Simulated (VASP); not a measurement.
# GeH in VASP: single point with PBE

Aim: the single point of GeH with PBE.

Program: VASP 6.6.1. These are calculated values, not measurements. Logs are shortened: lines on timing, memory, paths and dates and some standing lists are left out, and cuts for length are marked.

## 1. The cell of the first run

The cell holds a slab with vacuum, 4 atoms: a = 4.032 Å, b = 4.017 Å, c = 31.372 Å, α = 90.00°, β = 90.00°, γ = 120.12°.

## 2. Single point, PBE (uniaxial x strain +0.5%)

Contents of INCAR:

```
SYSTEM = GeH
PREC = Accurate ; ENCUT = 410
EDIFF = 1E-6 ; ISMEAR = -1
SIGMA = 0.02 ; LREAL = .False.
LASPH = .True. ; NELM = 120
ALGO = Normal ; ISIF = 2
LWAVE = .False. ; LCHARG = .False.
LDIPOL = .True. ; IDIPOL = 3
DIPOL = 0.5 0.5 0.319 ; GGA = PE
NBANDS = 23 ; GGA_COMPAT = .False.
NELMDL = -8
```

Contents of KPOINTS:

```
regular mesh
0
Gamma
  12 12 1
  0 0 0
```

Contents of POSCAR:

```
GeH
1.0
    4.0318767884      0.0000000000      0.0000000000
   -2.0159383942      3.4743360435      0.0000000000
    0.0000000000      0.0000000000     31.3716000000
Ge H
2 2
Direct
    0.3331032405      0.6662064810      0.3303957960
    0.6668967595      0.3337935190      0.3071234890
    0.3330571538      0.6661143075      0.3793218898
    0.6669428462      0.3338856925      0.2581973952
```

Potentials or basis: VASP PAW PBE potentials, release 64 (Ge_d, H).

The run is started by

```
> cat potpaw_PBE.64/Ge_d/POTCAR potpaw_PBE.64/H/POTCAR > POTCAR
> mpirun -np 1 vasp_std > vasp.out
```

OUTCAR:

```text
SYSTEM = GeH
   PREC = Accurate
   ENCUT = 410
   EDIFF = 1E-6
   ISMEAR = -1
   LREAL = .False.
   LASPH = .True.
   NELM = 120
   ISIF = 2
   GGA = PE
   NELMDL = -8

 ion  position               nearest neighbor table
   1  0.333  0.666  0.330-   3 1.53   2 2.43   2 2.44   2 2.44
   2  0.667  0.334  0.307-   4 1.53   1 2.43   1 2.44   1 2.44
   3  0.333  0.666  0.379-   1 1.53
   4  0.667  0.334  0.258-   2 1.53

  Warning from LATTYP: Monoclinic adjustment (A1->A3, A2->A1, A3->A2)!
  LATTYP: Found a base centered orthorhombic cell.
 ALAT       =     4.0318767884
 B/A-ratio  =     1.7234336394
 C/A-ratio  =     7.7808925338

  Lattice vectors:

 A1 = (   2.0159383942,  -3.4743360435,   0.0000000000)
 A2 = (   2.0159383942,   3.4743360435,   0.0000000000)
 A3 = (   0.0000000000,   0.0000000000,  31.3716000000)

Analysis of symmetry for initial positions (statically):
=====================================================================
 Subroutine PRICEL returns:
 Original cell was already a primitive cell.

 Routine SETGRP: Setting up the symmetry group for a
 base centered orthorhombic supercell.

 Subroutine GETGRP returns: Found  4 space group operations
 (whereof  2 operations were pure point group operations)
 out of a pool of  8 trial point group operations.

The static configuration has the point symmetry C_1h.
 The point group associated with its full space group is C_2h.

Analysis of symmetry for dynamics (positions and initial velocities):
=====================================================================
 Subroutine PRICEL returns:
 Original cell was already a primitive cell.

 Routine SETGRP: Setting up the symmetry group for a
 base centered orthorhombic supercell.

 Subroutine GETGRP returns: Found  4 space group operations
 (whereof  2 operations were pure point group operations)
 out of a pool of  8 trial point group operations.

The dynamic configuration has the point symmetry C_1h.
 The point group associated with its full space group is C_2h.

 Subroutine INISYM returns: Found  4 space group operations
 (whereof  2 operations are pure point group operations),
 and found     1 'primitive' translations

----------------------------------------------------------------------------------------

                                     Primitive cell

  volume of cell :     439.4563

  direct lattice vectors                    reciprocal lattice vectors
     4.031876788  0.000000000  0.000000000     0.248023452  0.143912389  0.000000000
    -2.015938394  3.474336044  0.000000000     0.000000000  0.287824778  0.000000000
     0.000000000  0.000000000 31.371600000     0.000000000  0.000000000  0.031875964

  length of vectors
     4.031876788  4.016841863 31.371600000     0.286751475  0.287824778  0.031875964

  position of ions in fractional coordinates (direct lattice)
     0.333103241  0.666206481  0.330395796
     0.666896759  0.333793519  0.307123489
     0.333057154  0.666114308  0.379321890
     0.666942846  0.333885692  0.258197395

  ion indices of the primitive-cell ions
   primitive index   ion index
                 1           1
                 2           2
                 3           3
                 4           4

----------------------------------------------------------------------------------------

 KPOINTS: regular mesh

Automatic generation of k-mesh.
 Grid dimensions read from file:
 generate k-points for:   12   12    1

 Generating k-lattice:

  Cartesian coordinates                     Fractional coordinates (reciprocal lattice)
     0.020668621  0.011992699  0.000000000     0.083333333  0.000000000  0.000000000
     0.000000000  0.023985398  0.000000000     0.000000000  0.083333333  0.000000000
     0.000000000  0.000000000  0.031875964     0.000000000  0.000000000  1.000000000

  Length of vectors
     0.023895956  0.023985398  0.031875964

  Shift w.r.t. Gamma in fractional coordinates (k-lattice)
     0.000000000  0.000000000  0.000000000

 Subroutine IBZKPT returns following result:
 ===========================================

 Found     43 irreducible k-points:

 Following reciprocal coordinates:
            Coordinates               Weight
  0.000000  0.000000  0.000000      1.000000
  0.083333 -0.000000  0.000000      4.000000
  0.166667  0.000000  0.000000      4.000000
  0.250000  0.000000  0.000000      4.000000
  0.333333  0.000000  0.000000      4.000000
  0.416667  0.000000  0.000000      4.000000
[... 16 lines left out ...]
  0.333333  0.166667  0.000000      4.000000
  0.416667  0.166667  0.000000      4.000000
 [... further k-points ...]
   k-points           NKPTS =     43   k-points in BZ     NKDIM =     43   number of bands    NBANDS=     23
   number of dos      NEDOS =    301   number of ions     NIONS =      4
   total plane-waves  NPLWV = 164640
   dimension x,y,z NGX =    28 NGY =   28 NGZ =  210
   dimension x,y,z NGXF=    56 NGYF=   56 NGZF=  420
   ions per type =               2   2
   NGX,Y,Z   is equivalent  to a cutoff of  11.55, 11.59, 11.13 a.u.
   NGXF,Y,Z  is equivalent  to a cutoff of  23.09, 23.18, 22.26 a.u.
 SYSTEM =  GeH
   PREC   = accura    normal or accurate (medium, high low for compatibility)
   ISTART =      0    job   : 0-new  1-cont  2-samecut
   ICHARG =      2    charge: 1-file 2-atom 10-const
   ISPIN  =      1    spin polarized calculation?
   LNONCOLLINEAR =      F non collinear calculations
   LSORBIT =      F    spin-orbit coupling
   LASPH  =      T    aspherical Exc in radial PAW
   ENCUT  =  410.0 eV  30.13 Ry    5.49 a.u.   6.66  6.63 51.79*2*pi/ulx,y,z
   NELM   =    120;   NELMIN=  2; NELMDL= -8     # of ELM steps
   EDIFF  = 0.1E-05   stopping-criterion for ELM
   LREAL  =      F    real-space projection
   EDIFFG = 0.1E-04   stopping-criterion for IOM
   NSW    =      0    number of steps for IOM
   IBRION =     -1    ionic relax: 0-MD 1-quasi-New 2-CG
   NFREE  =      0    steps in history (QN), initial steepest desc. (CG)
   ISIF   =      2    stress and relaxation
   ISYM   =      2    0-nonsym 1-usesym 2-fastsym
   POTIM  = 0.5000    time-step for ionic-motion
   TEBEG  =    0.0;   TEEND  =   0.0 temperature during run
   PSTRESS=    0.0 pullay stress
   NELECT =      30.0000    total number of electrons
   NUPDOWN=      -1.0000    fix difference up-down
   EMIN   =  10.00;   EMAX   =-10.00  energy-range for DOS
   EFERMI =   0.00;   METHOD = LEGACY
   ISMEAR =    -1;   SIGMA  =   0.02  broadening in eV -4-tet -1-fermi 0-gaus
   EFERMI_NEDOS =   21; number of points for ismear=-14 and -15
   IALGO  =     38    algorithm
   IMIX   =      4    mixing-type and parameters
     AMIX     =   0.40;   BMIX     =  1.00
     AMIX_MAG =   1.60;   BMIX_MAG =  1.00
  volume/ion in A,a.u.               =     109.86       741.40
  Fermi-wavevector in a.u.,A,eV,Ry     =   0.669078  1.264374  6.090855  0.447665
  Thomas-Fermi vector in A             =   1.744184
   LORBIT       =      0    0 simple, 1 ext, 2 COOP (PROOUT), +10 PAW based schemes
   GGA     = PE    functional components
   LHFCALC =     F    Hartree Fock is set to
   AEXX    =    0.0000 exact exchange contribution
   IVDW    =     0    specifies the selected vdW correction
   LEPSILON=     F    determine dielectric tensor
   LRPA    =     F    only Hartree local field effects (RPA)
 non-spin polarized calculation
  energy-cutoff  :      410.00
  volume of cell :      439.46
 maximum number of plane-waves:      8395
   NGX = 13   NGY = 13   NGZ =103

 dipolmoment           0.000000      0.000000     -0.000002 electrons x Angstroem

 number of electron      30.0000028 magnetization

 dipolmoment           0.000000      0.000000      0.000007 electrons x Angstroem

 Free energy of the ion-electron system (eV)
  ---------------------------------------------------
  ext. energy  EPLUGINS =         0.00000000
  ---------------------------------------------------
  free energy    TOTEN  =       -15.39457297 eV

  energy without entropy =      -15.39457297  energy(sigma->0) =      -15.39457297

 E-fermi :  -3.4713     XC(G=0):  -1.6453

 val. band max:       -3.8501430075   @ k =   0.0000   0.0000   0.0000
 cond. band min:      -2.6797392477   @ k =   0.0000   0.0000   0.0000
 fundamental gap:      1.1704037598
 Fermi energy:        -3.4713052752

 k-point     1 :       0.0000    0.0000    0.0000
  band No.  band energies     occupation
      1     -27.8870      2.00000
      2     -27.8837      2.00000
      3     -27.8125      2.00000
      4     -27.8115      2.00000
      5     -27.7840      2.00000
      6     -27.7331      2.00000
[... 15 lines left out ...]
     22       1.1745      0.00000
     23       1.6627      0.00000

 k-point     2 :       0.0833   -0.0000    0.0000
  band No.  band energies     occupation
      1     -27.8907      2.00000
      2     -27.8868      2.00000
      3     -27.8084      2.00000
      4     -27.8057      2.00000
      5     -27.7854      2.00000
      6     -27.7313      2.00000
[... 15 lines left out ...]
     22       1.2550      0.00000
     23       1.7558      0.00000

 k-point     3 :       0.1667    0.0000    0.0000
  band No.  band energies     occupation
      1     -27.8991      2.00000
      2     -27.8923      2.00000
      3     -27.8041      2.00000
      4     -27.7917      2.00000
      5     -27.7868      2.00000
      6     -27.7255      2.00000
[... 15 lines left out ...]
     22       1.4848      0.00000
     23       1.9284      0.00000

 k-point     4 :       0.2500    0.0000    0.0000
  band No.  band energies     occupation
      1     -27.9077      2.00000
      2     -27.8957      2.00000
      3     -27.8100      2.00000
      4     -27.7846      2.00000
      5     -27.7759      2.00000
      6     -27.7138      2.00000
[... 15 lines left out ...]
     22       2.0706      0.00000
     23       2.0938      0.00000

 k-point     5 :       0.3333    0.0000    0.0000
  band No.  band energies     occupation
      1     -27.9144      2.00000
      2     -27.8956      2.00000
      3     -27.8214      2.00000
      4     -27.7840      2.00000
      5     -27.7623      2.00000
      6     -27.6976      2.00000
[... 15 lines left out ...]
     22       2.6173      0.00000
     23       2.6976      0.00000

 k-point     6 :       0.4167    0.0000    0.0000
  band No.  band energies     occupation
      1     -27.9184      2.00000
      2     -27.8927      2.00000
      3     -27.8325      2.00000
      4     -27.7850      2.00000
      5     -27.7535      2.00000
      6     -27.6834      2.00000
[... 15 lines left out ...]
     22       3.2683      0.00000
     23       3.4177      0.00000

 k-point     7 :       0.5000    0.0000    0.0000
  band No.  band energies     occupation
      1     -27.9197      2.00000
      2     -27.8908      2.00000
      3     -27.8374      2.00000
      4     -27.7855      2.00000
      5     -27.7505      2.00000
      6     -27.6780      2.00000
[... 353 lines left out ...]
     22       1.9590      0.00000
     23       2.1389      0.00000

 k-point    21 :       0.1667    0.1667    0.0000
  band No.  band energies     occupation
      1     -27.9181      2.00000
      2     -27.8885      2.00000
      3     -27.8148      2.00000
      4     -27.7785      2.00000
      5     -27.7660      2.00000
      6     -27.7177      2.00000
[... 15 lines left out ...]
     22       2.2306      0.00000
     23       2.4923      0.00000

 k-point    22 :       0.2500    0.1667    0.0000
  band No.  band energies     occupation
      1     -27.9285      2.00000
      2     -27.8818      2.00000
      3     -27.8252      2.00000
      4     -27.7731      2.00000
      5     -27.7542      2.00000
      6     -27.7135      2.00000
[... 15 lines left out ...]
     22       2.6557      0.00000
     23       2.9569      0.00000

 k-point    23 :       0.3333    0.1667    0.0000
  band No.  band energies     occupation
      1     -27.9354      2.00000
      2     -27.8740      2.00000
      3     -27.8351      2.00000
      4     -27.7708      2.00000
      5     -27.7481      2.00000
      6     -27.7047      2.00000
[... 15 lines left out ...]
     22       3.5136      0.00000
     23       3.6141      0.00000

 k-point    24 :       0.4167    0.1667    0.0000
  band No.  band energies     occupation
      1     -27.9380      2.00000
      2     -27.8697      2.00000
      3     -27.8401      2.00000
      4     -27.7705      2.00000
      5     -27.7467      2.00000
      6     -27.6982      2.00000
[... 15 lines left out ...]
     22       4.0388      0.00000
     23       4.2203      0.00000

 [... further k-points ...]

------------------------ aborting loop because EDIFF is reached ----------------------------------------

 vacuum level on the upper side and lower side of the slab       (xc-potential included)        -0.005        -0.005

  FORCE on cell =-STRESS in cart. coord.  units (eV):
  Direction    XX          YY          ZZ          XY          YZ          ZX
  --------------------------------------------------------------------------------------
  -------------------------------------------------------------------------------------
  Total        0.4531125      0.6231083      0.6206446      0.0000000     -0.0039132      0.0000000
  in kB        1.6519651      2.2717386      2.2627566      0.0000000     -0.0142667      0.0000000
  external PRESSURE =       2.0621534 kB  Pullay stress =       0.0000000 kB

 VOLUME and BASIS-vectors are now :
 -----------------------------------------------------------------------------
  energy-cutoff  :      410.00
  volume of cell :      439.46
      direct lattice vectors                 reciprocal lattice vectors
     4.031876788  0.000000000  0.000000000     0.248023452  0.143912389  0.000000000
    -2.015938394  3.474336044  0.000000000     0.000000000  0.287824778  0.000000000
     0.000000000  0.000000000 31.371600000     0.000000000  0.000000000  0.031875964

 POSITION                                       TOTAL-FORCE (eV/Angst)
 -----------------------------------------------------------------------------------
      0.00000      2.31463     10.36504         0.000000     -0.005112     -0.044674
      2.01594      1.15971      9.63496        -0.000000      0.005112      0.044674
      0.00000      2.31430     11.89993         0.000000     -0.000091      0.226217
      2.01594      1.16003      8.10007         0.000000      0.000091     -0.226217
 -----------------------------------------------------------------------------------
    total drift:                               -0.000001     -0.000018     -0.000007

  FREE ENERGIE OF THE ION-ELECTRON SYSTEM (eV)
  ---------------------------------------------------
  free  energy   TOTEN  =       -15.3945729663 eV

  energy  without entropy=      -15.3945729662  energy(sigma->0) =      -15.39457297

 vacuum level on the upper side and lower side of the slab         1.012         1.012
```

It took 13 min on 1 thread of AMD EPYC 9755, shared host; peak memory 0.53 GiB.

Results:

```yaml
Free_energy: -15.3946 eV
Largest_force: 0.226 eV/Å
Band_gap_on_the_k_mesh: 1.17 eV
```

Forces on the atoms (eV/Å):
```
Ge   0.000 -0.005 -0.045
Ge   0.000  0.005  0.045
H    0.000  0.000  0.226
H    0.000  0.000 -0.226
```

Levels at points of the mesh, in eV from the valence-band top:
```
           k point  band 11  band 12  band 13  band 14  band 15  band 16  band 17  band 18  band 19  band 20
(0.00, 0.00, 0.00)   -11.26    -6.31    -2.52    -0.04     0.00     1.17     3.81     4.17     4.19     4.37
(0.50, 0.00, 0.00)    -9.38    -7.77    -3.70    -2.84    -1.55     2.01     3.81     4.75     6.71     6.82
(0.00, 0.50, 0.00)    -9.36    -7.77    -3.70    -2.83    -1.60     1.94     3.81     4.77     6.67     6.83
```

Caveat: the cell differs from its parent crystal (uniaxial x strain +0.5%).
